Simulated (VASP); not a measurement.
# RaSi2 (P6/mmm) in VASP: a series of runs

The runs below take RaSi2 through relaxation of shape and atoms at fixed volume, with PBE.

Program: VASP 6.6.1. These are calculated values, not measurements. Logs are shortened: lines on timing, memory, paths and dates and some standing lists are left out, and cuts for length are marked.

## (1) The cell of the first run

It takes space group P6/mmm (No. 191, hexagonal). The conventional cell has a = 4.234 Å, b = 4.234 Å, c = 5.205 Å, α = 90.00°, β = 90.00°, γ = 120.00°. Within 4.7 Å of Ra (site symmetry 6/mmm) lie 12 Si at 3.57 Å and 6 Ra at 4.23 Å. Within 3.2 Å of Si (site symmetry -6m2) lie 3 Si at 2.44 Å.

## (2) Relaxation of shape and atoms at fixed volume, PBE (26.94 Å³/atom)

INCAR reads:

```
SYSTEM = RaSi2
PREC = Accurate
ENCUT = 500
EDIFF = 1E-7
ISMEAR = 0
SIGMA = 0.05
LREAL = .FALSE.
LASPH = .TRUE.
NELM = 120
ALGO = Normal
ISIF = 4
LWAVE = .FALSE.
LCHARG = .FALSE.
GGA = PE
IBRION = 2
NSW = 60
EDIFFG = -0.01
GGA_COMPAT = .FALSE.
NELMIN = 4
```

KPOINTS reads:

```
Automatic mesh
0
G
  4 4 4
  0 0 0
```

POSCAR reads:

```
RaSi2
1.0
    4.2344907888      0.0000000000      0.0000000000
   -2.1172453944      3.6671765951      0.0000000000
    0.0000000000      0.0000000000      5.2053166331
Ra Si
1 2
Direct
    0.0000000000      0.0000000000      0.0000000000
    0.3333333333      0.6666666667      0.5000000000
    0.6666666667      0.3333333333      0.5000000000
```

Potentials or basis: VASP PAW PBE potentials, release 64 (Ra_sv, Si).

Launch:

```bash
$ cat potpaw_PBE.64/Ra_sv/POTCAR potpaw_PBE.64/Si/POTCAR > POTCAR
$ mpirun -np 1 vasp_std > vasp.out
```

OUTCAR:

```text
SYSTEM = RaSi2
   PREC = Accurate
   ENCUT = 500
   EDIFF = 1E-7
   ISMEAR = 0
   LREAL = .FALSE.
   LASPH = .TRUE.
   NELM = 120
   ISIF = 4
   GGA = PE
   IBRION = 2
   NSW = 60
   EDIFFG = -0.01
   NELMIN = 4

 ion  position               nearest neighbor table
   1  0.000  0.000  0.000-
   2  0.333  0.667  0.500-   3 2.44   3 2.44   3 2.44
   3  0.667  0.333  0.500-   2 2.44   2 2.44   2 2.44

  LATTYP: Found a hexagonal cell.
 ALAT       =     4.2344907888
 C/A-ratio  =     1.2292662548

  Lattice vectors:

 A1 = (   4.2344907888,   0.0000000000,   0.0000000000)
 A2 = (  -2.1172453944,   3.6671765951,   0.0000000000)
 A3 = (   0.0000000000,   0.0000000000,   5.2053166331)

Analysis of symmetry for initial positions (statically):
=====================================================================
 Subroutine PRICEL returns:
 Original cell was already a primitive cell.

 Routine SETGRP: Setting up the symmetry group for a
 hexagonal supercell.

 Subroutine GETGRP returns: Found 24 space group operations
 (whereof 24 operations were pure point group operations)
 out of a pool of 24 trial point group operations.

The static configuration has the point symmetry D_6h.

Analysis of symmetry for dynamics (positions and initial velocities):
=====================================================================
 Subroutine PRICEL returns:
 Original cell was already a primitive cell.

 Routine SETGRP: Setting up the symmetry group for a
 hexagonal supercell.

 Subroutine GETGRP returns: Found 24 space group operations
 (whereof 24 operations were pure point group operations)
 out of a pool of 24 trial point group operations.

The dynamic configuration has the point symmetry D_6h.

 Subroutine INISYM returns: Found 24 space group operations
 (whereof 24 operations are pure point group operations),
 and found     1 'primitive' translations

----------------------------------------------------------------------------------------

                                     Primitive cell

  volume of cell :      80.8314

  direct lattice vectors                    reciprocal lattice vectors
     4.234490789  0.000000000  0.000000000     0.236155904  0.136344675  0.000000000
    -2.117245394  3.667176595  0.000000000     0.000000000  0.272689349  0.000000000
     0.000000000  0.000000000  5.205316633     0.000000000  0.000000000  0.192111272

  length of vectors
     4.234490789  4.234490789  5.205316633     0.272689349  0.272689349  0.192111272

  position of ions in fractional coordinates (direct lattice)
     0.000000000  0.000000000  0.000000000
[... 59 lines left out ...]
   ISTART =      0    job   : 0-new  1-cont  2-samecut
   ICHARG =      2    charge: 1-file 2-atom 10-const
   ISPIN  =      1    spin polarized calculation?
   LNONCOLLINEAR =      F non collinear calculations
   LSORBIT =      F    spin-orbit coupling
   LASPH  =      T    aspherical Exc in radial PAW
   ENCUT  =  500.0 eV  36.75 Ry    6.06 a.u.   7.72  7.72  9.49*2*pi/ulx,y,z
   NELM   =    120;   NELMIN=  4; NELMDL= -5     # of ELM steps
   EDIFF  = 0.1E-06   stopping-criterion for ELM
   LREAL  =      F    real-space projection
   EDIFFG = -.1E-01   stopping-criterion for IOM
   NSW    =     60    number of steps for IOM
   IBRION =      2    ionic relax: 0-MD 1-quasi-New 2-CG
   NFREE  =      1    steps in history (QN), initial steepest desc. (CG)
   ISIF   =      4    stress and relaxation
   ISYM   =      2    0-nonsym 1-usesym 2-fastsym
   POTIM  = 0.5000    time-step for ionic-motion
   TEBEG  =    0.0;   TEEND  =   0.0 temperature during run
   PSTRESS=    0.0 pullay stress
   NELECT =      18.0000    total number of electrons
   NUPDOWN=      -1.0000    fix difference up-down
   EMIN   =  10.00;   EMAX   =-10.00  energy-range for DOS
[... 5 lines left out ...]
     AMIX     =   0.40;   BMIX     =  1.00
     AMIX_MAG =   1.60;   BMIX_MAG =  1.00
  volume/ion in A,a.u.               =      26.94       181.83
  Fermi-wavevector in a.u.,A,eV,Ry     =   0.992291  1.875158 13.396853  0.984641
  Thomas-Fermi vector in A             =   2.124092
   LORBIT       =      0    0 simple, 1 ext, 2 COOP (PROOUT), +10 PAW based schemes
   GGA     = PE    functional components
   LHFCALC =     F    Hartree Fock is set to
   AEXX    =    0.0000 exact exchange contribution
   IVDW    =     0    specifies the selected vdW correction
   LEPSILON=     F    determine dielectric tensor
   LRPA    =     F    only Hartree local field effects (RPA)
 conjugate gradient relaxation of ions
 non-spin polarized calculation
 Gauss-broadening in eV      SIGMA  =   0.05
  energy-cutoff  :      500.00
  volume of cell :       80.83
 maximum number of plane-waves:      2071
 NGX is ok and might be reduce to    32
   NGX = 15   NGY = 15   NGZ = 19

--------------------------------------- Ionic step        1  -------------------------------------------

 number of electron      18.0000001 magnetization

 Free energy of the ion-electron system (eV)
  ---------------------------------------------------
  ext. energy  EPLUGINS =         0.00000000
  ---------------------------------------------------
  free energy    TOTEN  =       -12.94809414 eV

  energy without entropy =      -12.94605837  energy(sigma->0) =      -12.94707625

------------------------ aborting loop because EDIFF is reached ----------------------------------------

  FORCE on cell =-STRESS in cart. coord.  units (eV):
  Direction    XX          YY          ZZ          XY          YZ          ZX
  --------------------------------------------------------------------------------------
  -------------------------------------------------------------------------------------
  Total       -0.0553756     -0.0553756      0.1184235      0.0000000      0.0000000      0.0000000
  in kB       -1.0976130     -1.0976130      2.3472980      0.0000000      0.0000000      0.0000000
  external PRESSURE =       0.0506907 kB  Pullay stress =       0.0000000 kB
[... 61 lines left out ...]
--------------------------------------- Ionic step        3  -------------------------------------------

 number of electron      18.0000001 magnetization

 Free energy of the ion-electron system (eV)
  ---------------------------------------------------
  ext. energy  EPLUGINS =         0.00000000
  ---------------------------------------------------
  free energy    TOTEN  =       -12.94832924 eV

  energy without entropy =      -12.94629230  energy(sigma->0) =      -12.94731077

 E-fermi :   5.5068     XC(G=0):  -9.5850

 val. band max:        5.4578680593   @ k =   0.2500  -0.0000   0.2500
 cond. band min:       5.8298111505   @ k =   0.2500  -0.0000   0.5000
 fundamental gap:      0.3719430912
 Fermi energy:         5.5067963727

 k-point     1 :       0.0000    0.0000    0.0000
  band No.  band energies     occupation
      1     -23.9279      2.00000
      2      -5.9744      2.00000
      3      -5.3695      2.00000
      4      -5.3695      2.00000
      5      -4.9247      2.00000
      6       3.6136      2.00000
      7       3.6136      2.00000
      8       3.8534      2.00000
      9       4.6413      2.00000
     10       5.0560      2.00000
     11       7.5614      0.00000
     12       7.5614      0.00000
     13       9.8671      0.00000
[... 204 lines left out ...]
  FREE ENERGIE OF THE ION-ELECTRON SYSTEM (eV)
  ---------------------------------------------------
  free  energy   TOTEN  =       -12.9483292446 eV

  energy  without entropy=      -12.9462923023  energy(sigma->0) =      -12.94731077

 reached required accuracy - stopping structural energy minimisation
```

CONTCAR:

```text
RaSi2
   1.00000000000000
     4.2287848369435856    0.0000000000000000    0.0000000000000000
    -2.1143924184717928    3.6622350958399355    0.0000000000000000
     0.0000000000000000    0.0000000000000000    5.2193733067819759
  Ra              Si
     1     2
Direct
     0.0000000000000000    0.0000000000000000    0.0000000000000000
     0.3333333332999970    0.6666666667000030    0.5000000000000000
     0.6666666667000030    0.3333333332999970    0.5000000000000000

  0.00000000E+00  0.00000000E+00  0.00000000E+00
  0.00000000E+00  0.00000000E+00  0.00000000E+00
  0.00000000E+00  0.00000000E+00  0.00000000E+00
```

Run time: 53 s. Hardware: 1 thread of Intel Xeon 8259CL, shared host; peak memory 0.2 GiB.

Results:

* Free energy: -12.9483 eV
* Energy gained by relaxing: 0.1 meV/atom
* Ionic steps: 3
* Pressure after relaxing: 0.0 GPa
* Band gap on the k mesh: zero (bands 9 and 10 overlap by 0.77 eV)

The path:
```csv
step,energy change (eV),largest force (eV/Å),pressure (GPa),volume (Å³)
1,0.0000,0.0000,0.01,80.83
2,-0.0002,0.0000,0.01,80.83
3,-0.0002,0.0000,0.01,80.83
```

Final structure:
```xyz
3
Lattice="4.2288 0.0000 0.0000 -2.1144 3.6622 0.0000 0.0000 0.0000 5.2194" Properties=species:S:1:pos:R:3 pbc="T T T"
Ra    0.0000    0.0000    0.0000
Si    0.0000    2.4415    2.6097
Si    2.1144    1.2207    2.6097
```

Caveat: the k points lie up to 0.43 Å⁻¹ apart in the final cell, too coarse for converged energies and pressures of a metal; spin-orbit coupling is left out, which moves the levels of the heavy elements.

[end of part 1 of 3]

The gap in the log of VASP goes by the Fermi energy; the results here count the filled bands.